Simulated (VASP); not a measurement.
Here is a VASP 6.6.1 calculation.

The input POSCAR:

```
BaTiO3
1.0
    3.9940959633      0.0000000000      0.0000000000
    0.0000000000      3.9940959633      0.0000000000
    0.0000000000      0.0000000000      3.9940959633
Ba Ti O
1 1 3
Direct
    0.5000000000      0.5000000000      0.5000000000
    0.0000000000      0.0000000000      0.0000000000
    0.5000000000      0.0000000000      0.0000000000
    0.0000000000      0.5000000000      0.0000000000
    0.0000000000      0.0000000000      0.5000000000
```

Contents of INCAR.step1:

```
SYSTEM = BaTiO3
  ALGO = Normal
  EDIFF = 1E-5
  ENCUT = 660
  GGA = PE
  GGA_COMPAT = .FALSE.
  ISMEAR = 0
  LASPH = .TRUE.
  LCHARG = .FALSE.
  LREAL = .FALSE.
  LWAVE = .TRUE.
  NBANDS = 28
  NELM = 120
  PREC = Accurate
  SIGMA = 0.01
```

File INCAR.step2:

```
SYSTEM = BaTiO3
  ALGO = Normal
  EDIFF = 1E-6
  ENCUT = 660
  GGA_COMPAT = .FALSE.
  ISIF = 2
  ISMEAR = 0
  ISTART = 1
  LASPH = .TRUE.
  LCHARG = .FALSE.
  LMIXTAU = .TRUE.
  LREAL = .FALSE.
  LWAVE = .FALSE.
  METAGGA = R2SCAN
  NBANDS = 28
  NELM = 120
  PREC = Accurate
  SIGMA = 0.01
```

The input KPOINTS:

```
k-points
0
G
  6 6 6
  0 0 0
```

Potentials or basis: VASP PAW PBE potentials, release 64 (Ba_sv, Ti_sv, O).

The run is started by

```sh
$ cat potpaw_PBE.64/Ba_sv/POTCAR potpaw_PBE.64/Ti_sv/POTCAR potpaw_PBE.64/O/POTCAR > POTCAR
$ cp INCAR.step1 INCAR
$ mpirun -np 1 vasp_std > vasp.out
$ cp INCAR.step2 INCAR
$ mpirun -np 1 vasp_std > vasp.out
```

Question: What does it give for the band gap on the k mesh?

Answer: 2.15 eV (least direct gap 2.30 eV).

Question: Predict the pressure.

Answer: 1.8 GPa.

Caveat: the PAW data sets were made with another functional, which shifts forces and pressure a little; spin-orbit coupling is left out, which moves the levels of the heavy elements. r2SCAN opens gaps a little over a GGA but as a rule still falls short of measured ones.

Timing: the r2SCAN single point behind this (5 atoms in its input) took 3.3 min (wall time) on one MPI rank of Intel Xeon 8481C. The host was shared with other jobs.
